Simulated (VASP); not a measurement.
A run of VASP 6.6.1 is set up as follows.

Contents of INCAR:

```
ALGO = Normal
EDIFF = 1E-6
ENCUT = 600
GGA = PE
GGA_COMPAT = F
ISIF = 2
ISMEAR = 0
LASPH = T
LCHARG = T
LELF = T
LREAL = F
LVHAR = T
LWAVE = F
NBANDS = 14
NELM = 120
PREC = Accurate
SIGMA = 0.1
```

File KPOINTS:

```
k-points
0
Gamma
  16 16 16
```

POSCAR

```
C2S
1.0
    0.0000000000      2.4392988413      2.4392988413
    2.4392988413      0.0000000000      2.4392988413
    2.4392988413      2.4392988413      0.0000000000
C S
2 1
Direct
    0.2500000000      0.2500000000      0.2500000000
    0.7500000000      0.7500000000      0.7500000000
    0.0000000000      0.0000000000      0.0000000000
```

Potentials or basis: VASP PAW PBE potentials, release 64 (C, S).

Run with:

```console
$ cat potpaw_PBE.64/C/POTCAR potpaw_PBE.64/S/POTCAR > POTCAR
$ mpirun -np 1 vasp_std > vasp.out
```

Problem. Estimate the band gap on the k mesh.

Solution. Zero (bands 7 and 8 overlap by 5.84 eV).

Problem. Predict the pressure.

Solution. 0.0 GPa.

Run time: the PBE single point behind this (3 atoms in its input) took 38 s of wall time on one MPI rank of Intel Xeon (Emerald Rapids). The host was shared, so the time is rough.
